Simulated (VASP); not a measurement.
# F (Fd-3m) in VASP: a series of runs

The runs below take F through electric field gradients, with PBE.

Everything below comes from runs of VASP 6.6.1. Logs are shortened: lines on timing, memory, paths and dates and some standing lists are left out, and cuts for length are marked.

### 1 The cell of the first run

It takes space group Fd-3m (No. 227, cubic). Conventional cell: a = 4.808 Å, b = 4.808 Å, c = 4.808 Å, α = 90.00°, β = 90.00°, γ = 90.00°. F (site symmetry -43m) has 4 F at 2.08 Å within 2.8 Å.

### 2 Electric field gradients, PBE (volume scaled by 0.96)

INCAR reads:

```
PREC = Accurate ; ENCUT = 520
EDIFF = 1E-8 ; ISMEAR = -1
SIGMA = 0.05 ; LREAL = F
LASPH = T ; NELM = 100
ALGO = Normal ; ISIF = 2
LWAVE = F ; LCHARG = F
GGA = PE ; LEFG = T
NBANDS = 14
```

KPOINTS reads:

```
regular mesh
0
Gamma
  16 16 16
```

POSCAR reads:

```
F
1.0
    0.0000000000      2.4041430080      2.4041430080
    2.4041430080      0.0000000000      2.4041430080
    2.4041430080      2.4041430080      0.0000000000
F
2
Direct
    0.0000000000      0.0000000000      0.0000000000
    0.2500000000      0.2500000000      0.2500000000
```

Potentials or basis: VASP PAW PBE potentials, release 64 (F).

Command:

```console
$ cat potpaw_PBE.64/F/POTCAR > POTCAR
$ mpirun -np 1 vasp_std > vasp.out
```

OUTCAR:

```text
PREC = Accurate
   ENCUT = 520
   EDIFF = 1E-8
   ISMEAR = -1
   LREAL = F
   LASPH = T
   NELM = 100
   ISIF = 2
   GGA = PE

 ion  position               nearest neighbor table
   1  0.000  0.000  0.000-
   2  0.250  0.250  0.250-

  LATTYP: Found a face centered cubic cell.
 ALAT       =     4.8082860160

  Lattice vectors:

 A1 = (   0.0000000000,   2.4041430080,   2.4041430080)
 A2 = (   2.4041430080,   0.0000000000,   2.4041430080)
 A3 = (   2.4041430080,   2.4041430080,   0.0000000000)

Analysis of symmetry for initial positions (statically):
=====================================================================
 Subroutine PRICEL returns:
 Original cell was already a primitive cell.

 Routine SETGRP: Setting up the symmetry group for a
 face centered cubic supercell.

 Subroutine GETGRP returns: Found 48 space group operations
 (whereof 24 operations were pure point group operations)
 out of a pool of 48 trial point group operations.

The static configuration has the point symmetry T_d .
 The point group associated with its full space group is O_h .

Analysis of symmetry for dynamics (positions and initial velocities):
=====================================================================
 Subroutine PRICEL returns:
 Original cell was already a primitive cell.

 Routine SETGRP: Setting up the symmetry group for a
 face centered cubic supercell.

 Subroutine GETGRP returns: Found 48 space group operations
 (whereof 24 operations were pure point group operations)
 out of a pool of 48 trial point group operations.

The dynamic configuration has the point symmetry T_d .
 The point group associated with its full space group is O_h .

 Subroutine INISYM returns: Found 48 space group operations
 (whereof 24 operations are pure point group operations),
 and found     1 'primitive' translations

----------------------------------------------------------------------------------------

                                     Primitive cell

  volume of cell :      27.7914

  direct lattice vectors                    reciprocal lattice vectors
     0.000000000  2.404143008  2.404143008    -0.207974317  0.207974317  0.207974317
     2.404143008  0.000000000  2.404143008     0.207974317 -0.207974317  0.207974317
     2.404143008  2.404143008  0.000000000     0.207974317  0.207974317 -0.207974317
[... 136 lines left out ...]
 fundamental gap:      0.0031426062
 Fermi energy:        -4.6266117723

 k-point     1 :       0.0000    0.0000    0.0000
  band No.  band energies     occupation
      1     -26.8309      2.00000
      2     -23.8019      2.00000
      3      -7.2508      2.00000
      4      -7.2508      2.00000
      5      -7.2508      2.00000
      6      -5.3822      2.00000
      7      -5.3822      2.00000
      8      -5.3822      2.00000
      9       5.4030      0.00000
     10      19.8696      0.00000
     11      19.8696      0.00000
     12      19.8696      0.00000
     13      21.1056      0.00000
     14      21.1056      0.00000
[... 377 lines left out ...]
      1     -26.7769      2.00000
      2     -23.8652      2.00000
      3      -7.3695      2.00000
      4      -7.2904      2.00000
      5      -7.2860      2.00000
      6      -5.3894      2.00000
      7      -5.3432      2.00000
      8      -5.2707      1.99999
      9       5.6746      0.00000
     10      18.2191      0.00000
     11      18.8885      0.00000
     12      19.2364      0.00000
     13      21.3593      0.00000
     14      21.4065      0.00000

 [... further k-points ...]

------------------------ aborting loop because EDIFF is reached ----------------------------------------

  FORCE on cell =-STRESS in cart. coord.  units (eV):
  Direction    XX          YY          ZZ          XY          YZ          ZX
  --------------------------------------------------------------------------------------
  -------------------------------------------------------------------------------------
  Total        0.2086664      0.2086664      0.2086664      0.0000000      0.0000000      0.0000000
  in kB       12.0296300     12.0296300     12.0296300      0.0000000      0.0000000      0.0000000
  external PRESSURE =      12.0296300 kB  Pullay stress =       0.0000000 kB

 VOLUME and BASIS-vectors are now :
 -----------------------------------------------------------------------------
  energy-cutoff  :      520.00
  volume of cell :       27.79
      direct lattice vectors                 reciprocal lattice vectors
     0.000000000  2.404143008  2.404143008    -0.207974317  0.207974317  0.207974317
     2.404143008  0.000000000  2.404143008     0.207974317 -0.207974317  0.207974317
     2.404143008  2.404143008  0.000000000     0.207974317  0.207974317 -0.207974317

 POSITION                                       TOTAL-FORCE (eV/Angst)
 -----------------------------------------------------------------------------------
      0.00000      0.00000      0.00000         0.000000      0.000000      0.000000
      1.20207      1.20207      1.20207        -0.000000     -0.000000     -0.000000
 -----------------------------------------------------------------------------------
    total drift:                                0.000000      0.000000      0.000000

  FREE ENERGIE OF THE ION-ELECTRON SYSTEM (eV)
  ---------------------------------------------------
  free  energy   TOTEN  =        -1.9231177235 eV

  energy  without entropy=       -1.8734458219  energy(sigma->0) =       -1.89828177

 Electric field gradients (V/A^2)
---------------------------------------------------------------------
 ion       V_xx      V_yy      V_zz      V_xy      V_xz      V_yz
---------------------------------------------------------------------
   1       0.000     0.000    -0.000    -0.003    -0.003    -0.003
   2       0.000     0.000    -0.000    -0.003    -0.003    -0.003
---------------------------------------------------------------------

 Electric field gradients after diagonalization (V/A^2)
 (convention: |V_zz| > |V_xx| > |V_yy|)
----------------------------------------------------------------------
 ion       V_xx      V_yy      V_zz     asymmetry (V_yy - V_xx)/ V_zz
----------------------------------------------------------------------
   1       0.003     0.003    -0.005       0.000
   2       0.003     0.003    -0.005       0.000
----------------------------------------------------------------------

           NMR quadrupolar parameters

 Cq : quadrupolar parameter    Cq=e*Q*V_zz/h
 eta: asymmetry parameters     (V_yy - V_xx)/ V_zz
 Q  : nuclear electric quadrupole moment in mb (millibarn)
----------------------------------------------------------------------
 ion       Cq(MHz)       eta       Q (mb)
----------------------------------------------------------------------
   1      -0.000       0.000       1.000
   2      -0.000       0.000       1.000
----------------------------------------------------------------------
```

Run time: 64 s. Hardware: 1 thread of AMD EPYC 7R43 (Zen 3), shared host; peak memory 0.14 GiB.

Results:

```yaml
Free_energy: -1.9231 eV
Pressure: 1.2 GPa
Band_gap_on_the_k_mesh: zero (band 7 reaches -4.35 eV, above the bottom of band 8 at -5.38 eV)
```

Caveat: the cell differs from its parent crystal (volume scaled by 0.96); without QUAD_EFG the Cq values of the log hold for a quadrupole moment of 1 mb, not for the nuclei.

### 3 Electric field gradients, PBE

This run uses another cell than the first one, of 14.47 Å³/atom, 1.042 times its volume.

INCAR reads:

```
SYSTEM = F
  PREC = Accurate
  ENCUT = 520
  EDIFF = 1E-8
  ISMEAR = -1
  SIGMA = 0.05
  LREAL = .FALSE.
  LASPH = .TRUE.
  NELM = 60
  ALGO = Normal
  ISIF = 2
  LWAVE = .FALSE.
  LCHARG = .FALSE.
  GGA = PE
  LEFG = .TRUE.
  NBANDS = 14
```

KPOINTS reads:

```
Automatic mesh
0
G
  16 16 16
  0 0 0
```

POSCAR reads:

```
F
1.0
    0.0000000000      2.4370805668      2.4370805668
    2.4370805668      0.0000000000      2.4370805668
    2.4370805668      2.4370805668      0.0000000000
F
2
Direct
    0.0000000000      0.0000000000      0.0000000000
    0.2500000000      0.2500000000      0.2500000000
```

Potentials or basis: VASP PAW PBE potentials, release 64 (F).

Command:

```console
$ cat potpaw_PBE.64/F/POTCAR > POTCAR
$ mpirun -np 1 vasp_std > vasp.out
```

OUTCAR:

```text
SYSTEM = F
   PREC = Accurate
   ENCUT = 520
   EDIFF = 1E-8
   ISMEAR = -1
   LREAL = .FALSE.
   LASPH = .TRUE.
   NELM = 60
   ISIF = 2
   GGA = PE

 ion  position               nearest neighbor table
   1  0.000  0.000  0.000-
   2  0.250  0.250  0.250-

  LATTYP: Found a face centered cubic cell.
 ALAT       =     4.8741611336

  Lattice vectors:

 A1 = (   0.0000000000,   2.4370805668,   2.4370805668)
 A2 = (   2.4370805668,   0.0000000000,   2.4370805668)
 A3 = (   2.4370805668,   2.4370805668,   0.0000000000)
[... 619 lines left out ...]

  FREE ENERGIE OF THE ION-ELECTRON SYSTEM (eV)
  ---------------------------------------------------
  free  energy   TOTEN  =        -1.9290380375 eV

  energy  without entropy=       -1.8762024721  energy(sigma->0) =       -1.90262025

 Electric field gradients (V/A^2)
---------------------------------------------------------------------
 ion       V_xx      V_yy      V_zz      V_xy      V_xz      V_yz
---------------------------------------------------------------------
   1      -0.000    -0.000     0.000    -0.004    -0.004    -0.004
   2      -0.000    -0.000     0.000    -0.004    -0.004    -0.004
---------------------------------------------------------------------

 Electric field gradients after diagonalization (V/A^2)
 (convention: |V_zz| > |V_xx| > |V_yy|)
----------------------------------------------------------------------
 ion       V_xx      V_yy      V_zz     asymmetry (V_yy - V_xx)/ V_zz
----------------------------------------------------------------------
   1       0.004     0.004    -0.008       0.000
   2       0.004     0.004    -0.008       0.000
----------------------------------------------------------------------

           NMR quadrupolar parameters

 Cq : quadrupolar parameter    Cq=e*Q*V_zz/h
 eta: asymmetry parameters     (V_yy - V_xx)/ V_zz
 Q  : nuclear electric quadrupole moment in mb (millibarn)
----------------------------------------------------------------------
 ion       Cq(MHz)       eta       Q (mb)
----------------------------------------------------------------------
   1      -0.000       0.000       1.000
   2      -0.000       0.000       1.000
----------------------------------------------------------------------
```

stdout:

```text
POSCAR found type information on POSCAR F
 POSCAR found :  1 types and       2 ions
 scaLAPACK will be used
 LDA part: xc-table for (Slater+PW92), standard interpolation
 POSCAR, INCAR and KPOINTS ok, starting setup
 FFT: planning ... GRIDC
 FFT: planning ... GRID_SOFT
 FFT: planning ... GRID
 WAVECAR not read
 entering main loop
ion   1

ion   2
```

Wall time 62 s (1 thread of AMD EPYC 7R43 (Zen 3), shared host); peak memory 0.14 GiB.

What came out:

```yaml
Free_energy: -1.9290 eV
Pressure: -0.6 GPa
Band_gap_on_the_k_mesh: zero (band 7 reaches -4.69 eV, above the bottom of band 8 at -5.65 eV)
```

Caveat: without QUAD_EFG the Cq values of the log hold for a quadrupole moment of 1 mb, not for the nuclei.

(Part 1 of 2 ends here.)
